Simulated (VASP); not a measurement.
**Cu5Mo: relaxation of cell and atoms with PBE**

Cu5Mo:

```xyz
6
Lattice="0.0000 3.3709 3.3709 3.3709 0.0000 3.3709 3.3709 3.3709 0.0000" Properties=species:S:1:pos:R:3 pbc="T T T"
Cu    4.2082    2.5336    4.2082
Cu    2.5336    2.5336    2.5336
Cu    5.0564    5.0564    5.0564
Cu    2.5336    4.2082    4.2082
Cu    4.2082    4.2082    2.5336
Mo    0.0000    0.0000    0.0000
```

The cell was built from a structure type or drawn by symmetry, and may not be a known phase.

```
Program                : VASP 6.6.1
Task                   : relaxation of cell and atoms
Functional             : PBE
Potentials or basis    : VASP PAW PBE potentials, release 64 (Cu, Mo_sv)
Cutoff                 : 600 eV
k mesh                 : 4 × 4 × 4
Occupations            : gaussian, width 0.2 eV
Spin                   : no spin polarisation
Dipole correction      : no
Further INCAR settings : ALGO = Normal; EDIFF = 1e-07; IBRION = 2; EDIFFG = -0.08; NSW = 36; ISIF = 3
```

The relaxed volume is 12.87 Å³/atom. The relaxed cell is a = 4.780 Å, b = 4.780 Å, c = 4.780 Å, α = 60.00°, β = 60.00°, γ = 60.00°, the space group after relaxing (to 0.1 Å) is F-43m (No. 216) and the energy gained by relaxing is 1.2 meV/atom. The ionic steps are 3 and the pressure after relaxing is 0.0 GPa. The largest force after relaxing is 0.004 eV/Å. The band gap on the k mesh is zero (an odd number of electrons rules out a gap without spin polarisation).

Forces in eV/Å, atoms in the order of the input:
```
Cu   0.003 -0.003  0.003
Cu  -0.003 -0.003 -0.003
Cu   0.000  0.000  0.000
Cu  -0.003  0.003  0.003
Cu   0.003  0.003 -0.003
Mo   0.000  0.000  0.000
```

Step by step:
| step | energy change (eV) | largest force (eV/Å) | pressure (GPa) | volume (Å³) |
| --- | --- | --- | --- | --- |
| 1 | 0.0000 | 0.2956 | 1.17 | 76.61 |
| 2 | -0.0035 | 0.1946 | -0.85 | 77.65 |
| 3 | -0.0070 | 0.0045 | -0.03 | 77.21 |

Final structure:
```
Cu Mo
1.0
     0.00000    3.37975    3.37975
     3.37975    0.00000    3.37975
     3.37975    3.37975    0.00000
Cu Mo
5 1
Direct
  0.37509 0.87473 0.37509
  0.37509 0.37509 0.37509
  0.75000 0.75000 0.75000
  0.87473 0.37509 0.37509
  0.37509 0.37509 0.87473
  0.00000 0.00000 0.00000
```

Levels at points of the mesh, in eV from the Fermi level:
```tsv
k point	band 30	band 31	band 32	band 33	band 34	band 35	band 36	band 37	band 38	band 39
(0.00, 0.00, 0.00)	-1.53	-1.44	-1.44	-1.44	-0.56	-0.56	-0.10	3.27	3.27	3.27
(0.50, 0.00, 0.00)	-2.32	-1.53	-0.83	-0.83	-0.47	0.06	0.06	1.09	2.00	2.00
(0.50, 0.50, 0.00)	-2.12	-2.09	-1.87	0.03	0.03	0.04	0.10	0.27	0.27	2.14
```

Wall time 2.3 min on 1 thread of AMD EPYC 9R45 (Zen 5), with other jobs on the host, peak memory 0.22 GiB.

Caveat: the k points lie up to 0.40 Å⁻¹ apart in the final cell, too coarse for converged energies and pressures of a metal.
